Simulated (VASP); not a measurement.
Set up this calculation in VASP 6.6.1, as the native input.

```
Task                   : single point
Functional             : PBE
Potentials or basis    : VASP PAW PBE potentials, release 64 (Te, Pb_d)
Cutoff                 : 500 eV
k mesh                 : 8 × 8 × 8
Occupations            : gaussian, width 0.02 eV
Spin                   : no spin polarisation
Dipole correction      : no
Further INCAR settings : ALGO = Normal; EDIFF = 1e-06; NBANDS = 17
```

The structure of TePb lies in POSCAR:

```
TePb
1.0
    0.0000000000      3.3804835560      3.3804835560
    3.3804835560      0.0000000000      3.3804835560
    3.3804835560      3.3804835560      0.0000000000
Te Pb
1 1
Direct
    0.5000000000      0.5000000000      0.5000000000
    0.0000000000      0.0000000000      0.0000000000
```

One way to write it, as run:

INCAR

```
ALGO = Normal
EDIFF = 1E-6
ENCUT = 500
GGA = PE
GGA_COMPAT = F
ISIF = 2
ISMEAR = 0
LASPH = T
LCHARG = F
LREAL = F
LWAVE = F
NBANDS = 17
NELM = 120
PREC = Accurate
SIGMA = 0.02
```

KPOINTS

```
k-points
0
Gamma
  8 8 8
```

Potentials or basis: VASP PAW PBE potentials, release 64 (Te, Pb_d).

Launch:

```sh
$ cat potpaw_PBE.64/Te/POTCAR potpaw_PBE.64/Pb_d/POTCAR > POTCAR
$ mpirun -np 1 vasp_std > vasp.out
```

Results of the run:

* Pressure: -2.8 GPa
* Band gap on the k mesh: 0.96 eV

Caveat: spin-orbit coupling is left out, which moves the levels of the heavy elements.

Run time: 25 s on 1 thread of Intel Xeon 8481C, on a shared host, peak memory 0.22 GiB.
